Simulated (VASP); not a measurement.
# NaTa3O3 (P3m1) in VASP: further runs

NaTa3O3 is run at these levels: PBE; tasks: single point, relaxation of cell and atoms.

All numbers are computed with VASP 6.6.1; they aren't measurements. Logs are shortened: lines on timing, memory, paths and dates and some standing lists are left out, and cuts for length are marked.

## Step 1: The cell of the first run

It takes space group P3m1 (No. 156, trigonal). The conventional cell has a = 2.923 Å, b = 2.923 Å, c = 11.866 Å, α = 90.00°, β = 90.00°, γ = 120.00°. Na (site symmetry 3m) has 6 O at 2.33 to 2.44 Å and 6 Na at 2.92 Å and 2 Ta at 2.99 to 3.09 Å within 3.1 Å. Within 3.4 Å of Ta (site symmetry 3m) lie 3 O at 2.56 Å and 9 Ta at 2.92 to 3.02 Å. Within 2.8 Å of Ta (site symmetry 3m) lie 6 O at 2.15 to 2.16 Å. Ta (site symmetry 3m) has 3 O at 2.18 Å and 9 Ta at 2.92 to 3.02 Å and 1 Na at 2.99 Å within 3.1 Å. O (site symmetry 3m) has 6 Ta at 2.16 to 2.56 Å and 7 O at 2.68 to 2.92 Å within 3.0 Å. Within 2.8 Å of O (site symmetry 3m) lie 3 Ta at 2.15 Å and 3 Na at 2.44 Å and 1 O at 2.68 Å. O (site symmetry 3m) has 3 Ta at 2.18 Å and 3 Na at 2.33 Å and 6 O at 2.92 Å within 3.0 Å.

## Step 2: Single point, PBE

INCAR

```
SYSTEM = NaTa3O3
PREC     = Accurate       ! precision mode
ENCUT    = 520            ! plane-wave cutoff, eV
EDIFF    = 1E-6           ! SCF threshold, eV
ISMEAR   = 0              ! smearing method
SIGMA    = 0.2            ! smearing width, eV
LREAL    = .FALSE.        ! projectors in reciprocal space
LASPH    = .TRUE.         ! aspherical terms in the spheres
NELM     = 60             ! most SCF steps
ALGO     = Normal         ! electronic algorithm
ISIF     = 2              ! what is computed and relaxed
LWAVE    = .FALSE.        ! write WAVECAR
LCHARG   = .TRUE.         ! write CHGCAR
GGA      = PE             ! functional
LELF     = .TRUE.         ! ELF
LVHAR    = .TRUE.       
NBANDS   = 38             ! bands
```

KPOINTS

```
Automatic mesh
0
G
  6 6 2
  0 0 0
```

POSCAR

```
NaTa3O3
1.0
    2.9233775895      0.0000000000      0.0000000000
   -1.4616887947      2.5317192573      0.0000000000
    0.0000000000      0.0000000000     11.8655283212
Na Ta O
1 3 3
Direct
    0.0000000000      0.0000000000     -0.0048525175
    0.6666666667      0.3333333333      0.4583402356
    0.0000000000      0.0000000000      0.7351112799
    0.0000000000      0.0000000000      0.2468283780
    0.3333333333      0.6666666667      0.6210871722
    0.3333333333      0.6666666667      0.8469848446
    0.6666666667      0.3333333333      0.1305006072
```

Potentials or basis: VASP PAW PBE potentials, release 64 (Na_pv, Ta_pv, O).

On the command line:

```bash
> cat potpaw_PBE.64/Na_pv/POTCAR potpaw_PBE.64/Ta_pv/POTCAR potpaw_PBE.64/O/POTCAR > POTCAR
> mpirun -np 1 vasp_std > vasp.out
```

OUTCAR:

```text
SYSTEM = NaTa3O3
   PREC = Accurate
   ENCUT = 520
   EDIFF = 1E-6
   ISMEAR = 0
   LREAL = .FALSE.
   LASPH = .TRUE.
   NELM = 60
   ISIF = 2
   GGA = PE

 ion  position               nearest neighbor table
   1  0.000  0.000  0.995-   7 2.33   7 2.33   7 2.33   4 2.99   3 3.09
   2  0.667  0.333  0.458-   5 2.56   5 2.56   5 2.56   4 3.02   4 3.02   4 3.02
   3  0.000  0.000  0.735-   6 2.15   6 2.15   6 2.15   5 2.16   5 2.16   5 2.16   1 3.09
   4  0.000  0.000  0.247-   7 2.18   7 2.18   7 2.18   1 2.99   2 3.02   2 3.02   2 3.02
   5  0.333  0.667  0.621-   3 2.16   3 2.16   3 2.16   2 2.56   2 2.56   2 2.56
   6  0.333  0.667  0.847-   3 2.15   3 2.15   3 2.15
   7  0.667  0.333  0.131-   4 2.18   4 2.18   4 2.18   1 2.33   1 2.33   1 2.33

  LATTYP: Found a hexagonal cell.
 ALAT       =     2.9233775895
 C/A-ratio  =     4.0588421981

  Lattice vectors:

 A1 = (   2.9233775895,   0.0000000000,   0.0000000000)
 A2 = (  -1.4616887947,   2.5317192573,   0.0000000000)
 A3 = (   0.0000000000,   0.0000000000,  11.8655283212)

Analysis of symmetry for initial positions (statically):
=====================================================================
 Subroutine PRICEL returns:
 Original cell was already a primitive cell.

 Routine SETGRP: Setting up the symmetry group for a
 hexagonal supercell.

 Subroutine GETGRP returns: Found  6 space group operations
 (whereof  6 operations were pure point group operations)
 out of a pool of 24 trial point group operations.

The static configuration has the point symmetry C_3v.

Analysis of symmetry for dynamics (positions and initial velocities):
=====================================================================
 Subroutine PRICEL returns:
 Original cell was already a primitive cell.

 Routine SETGRP: Setting up the symmetry group for a
 hexagonal supercell.

 Subroutine GETGRP returns: Found  6 space group operations
 (whereof  6 operations were pure point group operations)
 out of a pool of 24 trial point group operations.

The dynamic configuration has the point symmetry C_3v.

 Subroutine INISYM returns: Found  6 space group operations
 (whereof  6 operations are pure point group operations),
 and found     1 'primitive' translations

----------------------------------------------------------------------------------------

                                     Primitive cell

  volume of cell :      87.8188

  direct lattice vectors                    reciprocal lattice vectors
     2.923377589  0.000000000  0.000000000     0.342070078  0.197494252  0.000000000
    -1.461688795  2.531719257  0.000000000     0.000000000  0.394988503  0.000000000
     0.000000000  0.000000000 11.865528321     0.000000000  0.000000000  0.084277748

  length of vectors
     2.923377589  2.923377589 11.865528321     0.394988503  0.394988503  0.084277748

  position of ions in fractional coordinates (direct lattice)
     0.000000000  0.000000000  0.995147483
     0.666666667  0.333333333  0.458340236
     0.000000000  0.000000000  0.735111280
     0.000000000  0.000000000  0.246828378
     0.333333333  0.666666667  0.621087172
     0.333333333  0.666666667  0.846984845
     0.666666667  0.333333333  0.130500607

  ion indices of the primitive-cell ions
   primitive index   ion index
                 1           1
                 2           2
                 3           3
                 4           4
                 5           5
                 6           6
                 7           7

----------------------------------------------------------------------------------------

 KPOINTS: Automatic mesh

Automatic generation of k-mesh.
 Grid dimensions read from file:
 generate k-points for:    6    6    2

 Generating k-lattice:

  Cartesian coordinates                     Fractional coordinates (reciprocal lattice)
     0.057011680  0.032915709  0.000000000     0.166666667  0.000000000  0.000000000
     0.000000000  0.065831417  0.000000000     0.000000000  0.166666667  0.000000000
     0.000000000  0.000000000  0.042138874     0.000000000  0.000000000  0.500000000

  Length of vectors
     0.065831417  0.065831417  0.042138874

  Shift w.r.t. Gamma in fractional coordinates (k-lattice)
     0.000000000  0.000000000  0.000000000

 Subroutine IBZKPT returns following result:
 ===========================================

 Found     14 irreducible k-points:

 Following reciprocal coordinates:
            Coordinates               Weight
  0.000000  0.000000  0.000000      1.000000
  0.166667  0.000000  0.000000      6.000000
  0.333333  0.000000  0.000000      6.000000
  0.500000  0.000000  0.000000      3.000000
  0.166667  0.166667  0.000000      6.000000
  0.333333  0.166667  0.000000     12.000000
  0.333333  0.333333  0.000000      2.000000
  0.000000  0.000000  0.500000      1.000000
  0.166667  0.000000  0.500000      6.000000
  0.333333  0.000000  0.500000      6.000000
  0.500000  0.000000  0.500000      3.000000
  0.166667  0.166667  0.500000      6.000000
  0.333333  0.166667  0.500000     12.000000
  0.333333  0.333333  0.500000      2.000000
   k-points           NKPTS =     14   k-points in BZ     NKDIM =     14   number of bands    NBANDS=     38
   number of dos      NEDOS =    301   number of ions     NIONS =      7
   total plane-waves  NPLWV =  51840
   dimension x,y,z NGX =    24 NGY =   24 NGZ =   90
   dimension x,y,z NGXF=    48 NGYF=   48 NGZF=  180
   ions per type =               1   3   3
   NGX,Y,Z   is equivalent  to a cutoff of  13.65, 13.65, 12.61 a.u.
   NGXF,Y,Z  is equivalent  to a cutoff of  27.30, 27.30, 25.22 a.u.
 SYSTEM =  NaTa3O3
   PREC   = accura    normal or accurate (medium, high low for compatibility)
   ISTART =      0    job   : 0-new  1-cont  2-samecut
   ICHARG =      2    charge: 1-file 2-atom 10-const
   ISPIN  =      1    spin polarized calculation?
   LNONCOLLINEAR =      F non collinear calculations
   LSORBIT =      F    spin-orbit coupling
   LASPH  =      T    aspherical Exc in radial PAW
   ENCUT  =  520.0 eV  38.22 Ry    6.18 a.u.   5.44  5.44 22.06*2*pi/ulx,y,z
   NELM   =     60;   NELMIN=  2; NELMDL= -5     # of ELM steps
   EDIFF  = 0.1E-05   stopping-criterion for ELM
   LREAL  =      F    real-space projection
   EDIFFG = 0.1E-04   stopping-criterion for IOM
   NSW    =      0    number of steps for IOM
   IBRION =     -1    ionic relax: 0-MD 1-quasi-New 2-CG
   NFREE  =      0    steps in history (QN), initial steepest desc. (CG)
   ISIF   =      2    stress and relaxation
   ISYM   =      2    0-nonsym 1-usesym 2-fastsym
   POTIM  = 0.5000    time-step for ionic-motion
   TEBEG  =    0.0;   TEEND  =   0.0 temperature during run
   PSTRESS=    0.0 pullay stress
   NELECT =      58.0000    total number of electrons
   NUPDOWN=      -1.0000    fix difference up-down
   EMIN   =  10.00;   EMAX   =-10.00  energy-range for DOS
   EFERMI =   0.00;   METHOD = LEGACY
   ISMEAR =     0;   SIGMA  =   0.20  broadening in eV -4-tet -1-fermi 0-gaus
   EFERMI_NEDOS =   21; number of points for ismear=-14 and -15
   IALGO  =     38    algorithm
   IMIX   =      4    mixing-type and parameters
     AMIX     =   0.40;   BMIX     =  1.00
     AMIX_MAG =   1.60;   BMIX_MAG =  1.00
  volume/ion in A,a.u.               =      12.55        84.66
  Fermi-wavevector in a.u.,A,eV,Ry     =   1.425679  2.694142 27.654653  2.032560
  Thomas-Fermi vector in A             =   2.546037
   LORBIT       =      0    0 simple, 1 ext, 2 COOP (PROOUT), +10 PAW based schemes
   GGA     = PE    functional components
   LHFCALC =     F    Hartree Fock is set to
   AEXX    =    0.0000 exact exchange contribution
   IVDW    =     0    specifies the selected vdW correction
   LEPSILON=     F    determine dielectric tensor
   LRPA    =     F    only Hartree local field effects (RPA)
 non-spin polarized calculation
 Gauss-broadening in eV      SIGMA  =   0.20
  energy-cutoff  :      520.00
  volume of cell :       87.82
 maximum number of plane-waves:      2433
 NGX is ok and might be reduce to    24
   NGX = 11   NGY = 11   NGZ = 45

 number of electron      58.0000003 magnetization

 Free energy of the ion-electron system (eV)
  ---------------------------------------------------
  ext. energy  EPLUGINS =         0.00000000
  ---------------------------------------------------
  free energy    TOTEN  =       -62.78957903 eV

  energy without entropy =      -62.73101762  energy(sigma->0) =      -62.76029833

 E-fermi :   6.3521     XC(G=0): -11.9425

 val. band max:        6.2741253524   @ k =   0.1667   0.1667   0.5000
 cond. band min:       6.7125256825   @ k =   0.0000   0.0000   0.5000
 fundamental gap:      0.4384003301
 Fermi energy:         6.3521059037

 k-point     1 :       0.0000    0.0000    0.0000
  band No.  band energies     occupation
      1     -29.9886      2.00000
      2     -29.1950      2.00000
      3     -29.1950      2.00000
      4     -28.4519      2.00000
      5     -27.9425      2.00000
      6     -27.6972      2.00000
[... 30 lines left out ...]
     37       9.1149      0.00000
     38       9.2753      0.00000

 k-point     2 :       0.1667    0.0000    0.0000
  band No.  band energies     occupation
      1     -29.9251      2.00000
      2     -29.4848      2.00000
      3     -29.2552      2.00000
      4     -28.3942      2.00000
      5     -27.9994      2.00000
      6     -27.8760      2.00000
[... 30 lines left out ...]
     37       9.4119      0.00000
     38       9.5365      0.00000

 k-point     3 :       0.3333    0.0000    0.0000
  band No.  band energies     occupation
      1     -30.0248      2.00000
      2     -29.7954      2.00000
      3     -29.3735      2.00000
      4     -28.4339      2.00000
      5     -28.3424      2.00000
      6     -28.1710      2.00000
[... 30 lines left out ...]
     37      10.3390      0.00000
     38      10.5755      0.00000

 k-point     4 :       0.5000    0.0000    0.0000
  band No.  band energies     occupation
      1     -30.2779      2.00000
      2     -29.7292      2.00000
      3     -29.4317      2.00000
      4     -28.6545      2.00000
      5     -28.5161      2.00000
      6     -28.1568      2.00000
[... 30 lines left out ...]
     37      11.4807      0.00000
     38      11.7035      0.00000
[... 293 lines left out ...]
      4     -28.3238      2.00000
      5     -28.2670      2.00000
      6     -28.0818      2.00000
[... 30 lines left out ...]
     37      10.1691      0.00000
     38      10.4815      0.00000

 k-point    13 :       0.3333    0.1667    0.5000
  band No.  band energies     occupation
      1     -30.1472      2.00000
      2     -29.7296      2.00000
      3     -29.5792      2.00000
      4     -28.5366      2.00000
      5     -28.4084      2.00000
      6     -28.1549      2.00000
[... 30 lines left out ...]
     37      10.6935      0.00000
     38      11.2496      0.00000

 k-point    14 :       0.3333    0.3333    0.5000
  band No.  band energies     occupation
      1     -30.0239      2.00000
      2     -29.8741      2.00000
      3     -29.6965      2.00000
      4     -28.3764      2.00000
      5     -28.3737      2.00000
      6     -28.3122      2.00000
[... 30 lines left out ...]
     37      10.5552      0.00000
     38      10.9369      0.00000

------------------------ aborting loop because EDIFF is reached ----------------------------------------

  FORCE on cell =-STRESS in cart. coord.  units (eV):
  Direction    XX          YY          ZZ          XY          YZ          ZX
  --------------------------------------------------------------------------------------
  -------------------------------------------------------------------------------------
  Total        0.2487951      0.2487951      0.0798729      0.0000000      0.0000000     -0.0000000
  in kB        4.5390482      4.5390482      1.4572115      0.0000000      0.0000000     -0.0000000
  external PRESSURE =       3.5117693 kB  Pullay stress =       0.0000000 kB

 VOLUME and BASIS-vectors are now :
 -----------------------------------------------------------------------------
  energy-cutoff  :      520.00
  volume of cell :       87.82
      direct lattice vectors                 reciprocal lattice vectors
     2.923377589  0.000000000  0.000000000     0.342070078  0.197494252  0.000000000
    -1.461688795  2.531719257  0.000000000     0.000000000  0.394988503  0.000000000
     0.000000000  0.000000000 11.865528321     0.000000000  0.000000000  0.084277748

 POSITION                                       TOTAL-FORCE (eV/Angst)
 -----------------------------------------------------------------------------------
      0.00000      0.00000     11.80795        -0.000000     -0.000000     -0.025291
      1.46169      0.84391      5.43845        -0.000000     -0.000000      0.010149
      0.00000      0.00000      8.72248         0.000000     -0.000000      0.006153
      0.00000      0.00000      2.92875        -0.000000     -0.000000     -0.003831
     -0.00000      1.68781      7.36953         0.000000      0.000000     -0.047763
     -0.00000      1.68781     10.04992        -0.000000     -0.000000      0.041819
      1.46169      0.84391      1.54846        -0.000000     -0.000000      0.018765
 -----------------------------------------------------------------------------------
    total drift:                                0.000000      0.000000     -0.000105

  FREE ENERGIE OF THE ION-ELECTRON SYSTEM (eV)
  ---------------------------------------------------
  free  energy   TOTEN  =       -62.7895790277 eV

  energy  without entropy=      -62.7310176227  energy(sigma->0) =      -62.76029833
```

Wall time 41 s (1 thread of AMD EPYC 9R45 (Zen 5), shared host); peak memory 0.2 GiB.

What came out:

```yaml
Free_energy: -62.7896 eV
Pressure: 0.4 GPa
Largest_force: 0.048 eV/Å
Band_gap_on_the_k_mesh: zero (bands 29 and 30 overlap by 0.46 eV)
```

Forces on the atoms (eV/Å):
```
Na   0.000  0.000 -0.025
Ta   0.000  0.000  0.010
Ta   0.000  0.000  0.006
Ta   0.000  0.000 -0.004
O    0.000  0.000 -0.048
O    0.000  0.000  0.042
O    0.000  0.000  0.019
```

Caveat: the k points lie up to 0.41 Å⁻¹ apart; spin-orbit coupling is left out, which moves the levels of the heavy elements.

## Step 3: Single point, PBE

INCAR

```
ALGO = Normal
EDIFF = 1E-6
ENCUT = 520
GGA = PE
ISIF = 2
ISMEAR = 0
LASPH = T
LCHARG = T
LELF = T
LREAL = F
LVHAR = T
LWAVE = F
NBANDS = 38
NELM = 60
PREC = Accurate
SIGMA = 0.2
```

KPOINTS

```
k-points
0
Gamma
  12 12 2
```

POSCAR

```
NaTa3O3
1.0
    2.9263332208      0.0000000000      0.0000000000
   -1.4631666104      2.5342789091      0.0000000000
    0.0000000000      0.0000000000     11.8478836416
Na Ta O
1 3 3
Direct
    0.0000000000      0.0000000000      0.9950059067
    0.6666666667      0.3333333333      0.4592238145
    0.0000000000      0.0000000000      0.7348601560
    0.0000000000      0.0000000000      0.2467596722
    0.3333333333      0.6666666667      0.6210355128
    0.3333333333      0.6666666667      0.8465928644
    0.6666666667      0.3333333333      0.1305220734
```

Potentials or basis: VASP PAW PBE potentials, release 64 (Na_pv, Ta_pv, O).

On the command line:

```bash
> cat potpaw_PBE.64/Na_pv/POTCAR potpaw_PBE.64/Ta_pv/POTCAR potpaw_PBE.64/O/POTCAR > POTCAR
> mpirun -np 1 vasp_std > vasp.out
```

It took 98 s on 1 thread of AMD EPYC 9R45 (Zen 5), shared host; peak memory 0.25 GiB.

Results (log left out):

```
Free energy            : -62.7566 eV
Pressure               : 0.5 GPa
Largest force          : 0.087 eV/Å
Band gap on the k mesh : zero (bands 29 and 30 overlap by 0.45 eV)
```

Forces on the atoms (eV/Å):
```
Na   0.000  0.000 -0.017
Ta   0.000  0.000 -0.065
Ta   0.000  0.000  0.035
Ta   0.000  0.000  0.087
O    0.000  0.000 -0.072
O    0.000  0.000  0.070
O    0.000  0.000 -0.039
```

Stress tensor (GPa, compression positive):
```
0.49 0.00 0.00
0.00 0.49 0.00
0.00 0.00 0.59
```

Levels at points of the mesh, in eV from the Fermi level:
| k point | band 25 | band 26 | band 27 | band 28 | band 29 | band 30 | band 31 | band 32 | band 33 | band 34 |
| --- | --- | --- | --- | --- | --- | --- | --- | --- | --- | --- |
| (0.00, 0.00, 0.00) | -4.13 | -2.58 | -1.22 | -0.38 | 0.30 | 0.30 | 0.81 | 1.17 | 1.17 | 1.30 |
| (0.50, 0.00, 0.00) | -3.60 | -2.33 | -2.05 | -1.76 | -0.19 | 1.75 | 1.86 | 3.07 | 3.34 | 4.25 |
| (0.00, 0.00, 0.50) | -4.13 | -2.72 | -1.16 | -0.44 | 0.30 | 0.30 | 0.83 | 1.18 | 1.18 | 1.29 |
| (0.50, 0.00, 0.50) | -3.61 | -2.34 | -1.98 | -1.81 | -0.20 | 1.74 | 1.86 | 3.06 | 3.39 | 4.25 |

Caveat: spin-orbit coupling is left out, which moves the levels of the heavy elements.

(Part 1 of 2 ends here.)
